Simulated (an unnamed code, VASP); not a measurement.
# Two plane-wave programs on Mn

```
CELL_PARAMETERS angstrom
2.45095 0.00000 0.00000
-1.22547 2.12258 0.00000
0.00000 0.00000 3.97464
ATOMIC_POSITIONS crystal
Mn 0.33333 0.66667 0.25000
Mn 0.66667 0.33333 0.75000
```

Alike in both runs: functional PBEsol; k mesh 12 × 12 × 6; occupations gaussian, width 0.1 eV; no spin polarisation.

The unnamed code relaxed the structure, and its values are those at the end. VASP's run is a single point on that final structure, the one shown.

|  | VASP | unnamed code |
| --- | --- | --- |
| version | VASP 6.6.1 | unnamed code |
| potentials or method | VASP PAW PBE potentials, release 64 (Mn_sv) | scalar-relativistic, plane waves, PAW |
| plane-wave cutoff (eV) | 680 | 420 |
| valence electrons in the cell | 30 | 30 |

```csv
,VASP,unnamed code,unnamed code less VASP
gap on the k mesh at the Fermi level (eV),none,none,-
pressure (GPa),-1.9,-0.4,+1.57
```

VASP's potentials were made for PBE, not for PBEsol. A gap of «none» marks a metal or a gap that the smearing closes.

Cost of the runs:

- unnamed code: 13 s of wall time on 1 thread of an AMD EPYC 7R43 (Zen 3), started by `dft run input.yaml --threads 1 --pin off --max-ram 2560MiB --backend cpu --events-out ev --progress --plain --runs-dir out`.

Each run was timed once on a shared host, so it is rough. The unnamed code's time covers its whole relaxation, of 5 steps. The unnamed code was a development build.
